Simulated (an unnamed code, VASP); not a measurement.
## AlN: VASP beside the unnamed code

```xyz
4
Lattice="-2.2572 2.2891 2.5076 2.2572 -2.2891 2.5076 2.2572 2.2891 -2.5076" Properties=species:S:1:pos:R:3 pbc="T T T"
Al    0.0000    1.1446    1.7882
Al    2.2572    1.1446    0.7194
N     2.2572   -1.1446    1.9578
N     0.0000    3.4337    0.5497
```

Alike in both runs: task relaxation of cell and atoms; functional PBE; k mesh 6 × 6 × 6; occupations gaussian, width 0.1 eV; no spin polarisation.

```csv
,VASP,unnamed code
version,VASP 6.6.1,unnamed code
potentials or method,"VASP PAW PBE potentials, release 64 (Al, N)","scalar-relativistic, plane waves, PAW"
plane-wave cutoff (eV),600,420
valence electrons in the cell,16,16
```

VASP gave:

* relaxed volume (Å³/atom): 12.21
* relaxed length of the cell vector where the two differ most in proportion (Å): 4.322

Task: Which values does the unnamed code return?

Result: Relaxed volume (Å³/atom): 16.75; relaxed length of the cell vector where the two differ most in proportion (Å): 5.348.

One of these differences is far larger than is usual between the two programs; its cause wasn't traced.

Run times:

|  | VASP | unnamed code |
| --- | --- | --- |
| wall time | not given | 57 s |
| run on | 1 core | 1 thread |
| processor | Intel Xeon Platinum 8259CL (Skylake/Cascade Lake) | Arm Neoverse V2 |
| launch command | `mpirun -np 1 vasp_std > vasp.out` | `dft run input.yaml --threads 1 --pin off --max-ram 2048MiB --backend cpu --events-out ev --progress --plain --runs-dir out` |

Each run was timed once on a shared host, so it is rough. The unnamed code's time covers its whole relaxation, of 34 steps. The unnamed code was a development build. These times show the scale of the cost.
